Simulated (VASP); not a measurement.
**TePb: single point with PBE**

Crystal: TePb.

```
Te Pb
1.0
     4.58892    0.00000    0.00000
     0.00000    4.58892    0.00000
     0.00000    0.00000    6.58825
Te Pb
2 2
Direct
  0.00000 0.00000 0.00000
  0.50000 0.50000 0.50000
  0.50000 0.50000 0.00000
  0.00000 0.00000 0.50000
```

- Program: VASP 6.6.1
- Task: single point
- Functional: PBE
- Potentials or basis: VASP PAW PBE potentials, release 64 (Te, Pb_d)
- Cutoff: 500 eV
- k mesh: 4 × 4 × 2
- Occupations: gaussian, width 0.01 eV
- Spin: no spin polarisation
- Dipole correction: no
- Further INCAR settings: ALGO = Normal; EDIFF = 1e-06; NBANDS = 28

```
Pressure               : 1.4 GPa
Band gap on the k mesh : 0.77 eV
```

Stress tensor (GPa, compression positive):
```
0.40 0.00 0.00
0.00 0.40 0.00
0.00 0.00 3.42
```

Levels at points of the mesh, in eV from the valence-band top:
| k point | band 17 | band 18 | band 19 | band 20 | band 21 | band 22 | band 23 | band 24 |
| --- | --- | --- | --- | --- | --- | --- | --- | --- |
| (0.00, 0.00, 0.00) | -2.62 | -1.28 | -1.28 | -1.15 | 3.43 | 3.80 | 4.14 | 4.14 |
| (0.50, 0.00, 0.00) | -0.93 | -0.93 | -0.50 | -0.50 | 1.67 | 1.67 | 1.80 | 1.80 |
| (0.50, 0.50, 0.00) | -2.72 | -2.72 | -2.58 | -2.58 | 3.38 | 3.38 | 5.16 | 5.16 |
| (0.00, 0.00, 0.50) | -2.02 | -2.02 | -1.41 | -1.41 | 2.53 | 2.53 | 4.17 | 4.17 |
| (0.50, 0.00, 0.50) | -0.76 | -0.76 | 0.00 | 0.00 | 0.77 | 0.77 | 1.29 | 1.29 |
| (0.50, 0.50, 0.50) | -3.63 | -3.63 | -0.37 | -0.37 | 1.62 | 1.62 | 5.24 | 5.24 |

It took 54 s on 1 thread of Intel Xeon 8481C, with other jobs on the host, peak memory 0.25 GiB.

Caveat: the k points lie up to 0.48 Å⁻¹ apart; spin-orbit coupling is left out, which moves the levels of the heavy elements. A k mesh can miss the band edges.
